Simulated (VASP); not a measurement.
# CuO (P1) in VASP: single point with PBE+U

Aim: the single point of CuO with PBE+U.

Program: VASP 6.6.1. These are calculated values, not measurements. Logs are shortened: lines on timing, memory, paths and dates and some standing lists are left out, and cuts for length are marked.

**1. The cell of the first run**

The typed cell holds 4 atoms: a = 2.900 Å, b = 2.900 Å, c = 5.129 Å, α = 97.69°, β = 97.69°, γ = 72.31°.

**2. Single point, PBE+U, collinear spin, ferromagnetic start**

The input, INCAR:

```
SYSTEM = CuO
PREC = Accurate
ENCUT = 520
EDIFF = 1E-6
ISMEAR = 0
SIGMA = 0.05
LREAL = .FALSE.
LASPH = .TRUE.
NELM = 150
ALGO = Normal
ISIF = 2
LWAVE = .FALSE.
LCHARG = .FALSE.
ISPIN = 2
MAGMOM = 0.61 0.61 0.32 0.32
LORBIT = 11
LMAXMIX = 4
LDAU = .TRUE.
LDAUTYPE = 2
LDAUL = 2 -1
LDAUU = 4 0
LDAUJ = 0 0
LDAUPRINT = 1
GGA = PE
NBANDS = 29
```

The input, KPOINTS:

```
regular mesh
0
G
  10 10 6
  0 0 0
```

The input, POSCAR:

```
CuO
1.0
    2.3418500000     -1.7113000000      0.0000000000
    2.3418500000      1.7113000000      0.0000000000
   -0.8500274268      0.0000000000      5.0578693947
Cu O
2 2
Direct
    0.0017940984      0.5017940984      0.0098855854
    0.5000000000      0.0000000000      0.5000000000
    0.5816000000      0.4184000000      0.2500000000
    0.4184000000      0.5816000000      0.7500000000
```

Potentials or basis: VASP PAW PBE potentials, release 64 (Cu, O).

Launch:

```
$ cat potpaw_PBE.64/Cu/POTCAR potpaw_PBE.64/O/POTCAR > POTCAR
$ mpirun -np 1 vasp_std > vasp.out
```

OUTCAR:

```text
SYSTEM = CuO
   PREC = Accurate
   ENCUT = 520
   EDIFF = 1E-6
   ISMEAR = 0
   LREAL = .FALSE.
   LASPH = .TRUE.
   NELM = 150
   ISIF = 2
   ISPIN = 2
   LORBIT = 11
   GGA = PE

 ion  position               nearest neighbor table
   1  0.002  0.502  0.010-   3 1.92   3 1.93   4 1.98   4 1.99
   2  0.500  0.000  0.500-   4 1.95   3 1.95   4 1.96   3 1.96
   3  0.582  0.418  0.250-   1 1.92   1 1.93   2 1.95   2 1.96
   4  0.418  0.582  0.750-   2 1.95   2 1.96   1 1.98   1 1.99

  LATTYP: Found a base centered monoclinic cell.
 ALAT       =     4.6837000000
 B/A-ratio  =     0.7307470589
 C/A-ratio  =     1.0950317057
 COS(beta)  =    -0.1657361228

  Lattice vectors:

 A1 = (   2.3418500000,  -1.7113000000,   0.0000000000)
 A2 = (   2.3418500000,   1.7113000000,   0.0000000000)
 A3 = (  -0.8500274268,   0.0000000000,   5.0578693947)

Analysis of symmetry for initial positions (statically):
=====================================================================
 Subroutine PRICEL returns:
 Original cell was already a primitive cell.

 Routine SETGRP: Setting up the symmetry group for a
 base centered monoclinic supercell.

 Subroutine GETGRP returns: Found  1 space group operations
 (whereof  1 operations were pure point group operations)
 out of a pool of  4 trial point group operations.

The static configuration has the point symmetry C_1 .

Analysis of symmetry for dynamics (positions and initial velocities):
=====================================================================
 Subroutine PRICEL returns:
 Original cell was already a primitive cell.

 Routine SETGRP: Setting up the symmetry group for a
 base centered monoclinic supercell.

 Subroutine GETGRP returns: Found  1 space group operations
 (whereof  1 operations were pure point group operations)
 out of a pool of  4 trial point group operations.

The dynamic configuration has the point symmetry C_1 .

Analysis of structural, dynamic, and magnetic symmetry:
=====================================================================
 Subroutine PRICEL returns:
 Original cell was already a primitive cell.

 Routine SETGRP: Setting up the symmetry group for a
 base centered monoclinic supercell.

 Subroutine GETGRP returns: Found  1 space group operations
 (whereof  1 operations were pure point group operations)
[... 209 lines left out ...]
  o =  0.9728  v = -0.0607  0.6855 -0.3454 -0.5785 -0.2690  0.0000  0.0000  0.0000  0.0000  0.0000      0.0000  0.0000  0.0000  0.0000  0.0000  0.0000  0.0000  0.0000  0.0000  0.0000
  o =  0.9737  v =  0.1308 -0.3854 -0.0011 -0.0454 -0.9123  0.0000  0.0000  0.0000  0.0000  0.0000      0.0000  0.0000  0.0000  0.0000  0.0000  0.0000  0.0000  0.0000  0.0000  0.0000
  o =  0.9755  v =  0.0000  0.0000  0.0000  0.0000  0.0000 -0.4829  0.2059  0.8334 -0.1257 -0.1182      0.0000  0.0000  0.0000  0.0000  0.0000  0.0000  0.0000  0.0000  0.0000  0.0000
  o =  0.9790  v =  0.4758 -0.1960 -0.8322  0.1476  0.1446  0.0000  0.0000  0.0000  0.0000  0.0000      0.0000  0.0000  0.0000  0.0000  0.0000  0.0000  0.0000  0.0000  0.0000  0.0000
  o =  1.0278  v = -0.0831 -0.5634 -0.0068 -0.7781  0.2649  0.0000  0.0000  0.0000  0.0000  0.0000      0.0000  0.0000  0.0000  0.0000  0.0000  0.0000  0.0000  0.0000  0.0000  0.0000

 number of electron      34.0000003 magnetization       1.9973860

 Free energy of the ion-electron system (eV)
  ---------------------------------------------------
  ext. energy  EPLUGINS =         0.00000000
  ---------------------------------------------------
  free energy    TOTEN  =       -17.09628290 eV

  energy without entropy =      -17.09618208  energy(sigma->0) =      -17.09623249

 E-fermi :   5.4480     XC(G=0): -11.8641

 val. band max:        5.3907598809   @ k =  -0.4000   0.5000  -0.0000
 cond. band min:       5.4552820944   @ k =  -0.4000   0.4000   0.0000
 fundamental gap:      0.0645222135
 Fermi energy:         5.4479802202

 spin component 1

 k-point     1 :       0.0000    0.0000    0.0000
  band No.  band energies     occupation
      1     -14.2245      1.00000
      2     -12.8310      1.00000
      3      -2.8483      1.00000
      4      -1.7308      1.00000
      5      -1.3279      1.00000
      6       0.3671      1.00000
[... 1529 lines left out ...]
     28      27.1155      0.00000
     29      27.5934      0.00000

 [... further k-points ...]

------------------------ aborting loop because EDIFF is reached ----------------------------------------

  FORCE on cell =-STRESS in cart. coord.  units (eV):
  Direction    XX          YY          ZZ          XY          YZ          ZX
  --------------------------------------------------------------------------------------
  -------------------------------------------------------------------------------------
  Total        1.1160552      1.4197661      1.3267658     -0.0448755     -0.0159632      0.0981298
  in kB       44.1076015     56.1105531     52.4350915     -1.7735224     -0.6308806      3.8781848
  external PRESSURE =      50.8844154 kB  Pullay stress =       0.0000000 kB

 VOLUME and BASIS-vectors are now :
 -----------------------------------------------------------------------------
  energy-cutoff  :      520.00
  volume of cell :       40.54
      direct lattice vectors                 reciprocal lattice vectors
     2.341850000 -1.711300000  0.000000000     0.213506416 -0.292175539  0.035881968
     2.341850000  1.711300000  0.000000000     0.213506416  0.292175539  0.035881968
    -0.850027427  0.000000000  5.057869395     0.000000000  0.000000000  0.197711709

 POSITION                                       TOTAL-FORCE (eV/Angst)
 -----------------------------------------------------------------------------------
      1.17092      0.85565      0.05000         0.071050      0.119944     -0.869332
      0.74591     -0.85565      2.52893         0.015717     -0.013301      0.292982
      2.12934     -0.27928      1.26447        -0.048062     -0.008199      0.313855
      1.70433      0.27928      3.79340        -0.038705     -0.098444      0.262495
 -----------------------------------------------------------------------------------
    total drift:                               -0.000076      0.000029     -0.000664

  FREE ENERGIE OF THE ION-ELECTRON SYSTEM (eV)
  ---------------------------------------------------
  free  energy   TOTEN  =       -17.0962829044 eV

  energy  without entropy=      -17.0961820750  energy(sigma->0) =      -17.09623249

 total charge

# of ion       s       p       d       tot
------------------------------------------
    1        0.378   0.392   9.145   9.915
    2        0.377   0.390   9.144   9.912
    3        1.557   3.452   0.000   5.009
    4        1.558   3.428   0.000   4.986
--------------------------------------------------
tot          3.871   7.663  18.289  29.822

 magnetization (x)

# of ion       s       p       d       tot
------------------------------------------
    1       -0.003   0.003   0.660   0.660
    2       -0.003   0.003   0.660   0.660
    3        0.020   0.271   0.000   0.291
    4        0.020   0.286   0.000   0.306
--------------------------------------------------
tot          0.033   0.564   1.321   1.917
```

Run time: 17 min. Hardware: 1 thread of Oxide Virtual Turin-like, shared host; peak memory 0.52 GiB.

Results:

```yaml
Free_energy: -17.0963 eV
Pressure: 5.1 GPa
Largest_force: 0.880 eV/Å
Band_gap_on_the_k_mesh: zero (filled and empty bands overlap)
Net_moment: 2.00 μB per cell
Site_moments: Cu +0.66; O +0.29, +0.31 μB
Valence_electrons_inside_the_program's_atomic_spheres: Cu 9.91; O 5.01, 4.99
```

Forces in eV/Å, atoms in the order of the input:
```
Cu   0.071  0.120 -0.869
Cu   0.016 -0.013  0.293
O   -0.048 -0.008  0.314
O   -0.039 -0.098  0.262
```

Eigenvalues of the final occupation matrices:
```tsv
site	spin	trace	eigenvalues
site 1 d	1	4.91	0.96 0.97 0.97 0.98 1.03
site 1 d	2	4.25	0.39 0.95 0.97 0.97 0.98
site 2 d	1	4.91	0.96 0.97 0.97 0.98 1.03
site 2 d	2	4.25	0.39 0.95 0.97 0.97 0.98
```

Caveat: the cell stands under pressure; semilocal functionals underestimate gaps, and a narrow one can read as zero.

The gap in the log of VASP goes by the Fermi energy; the results here count the filled bands.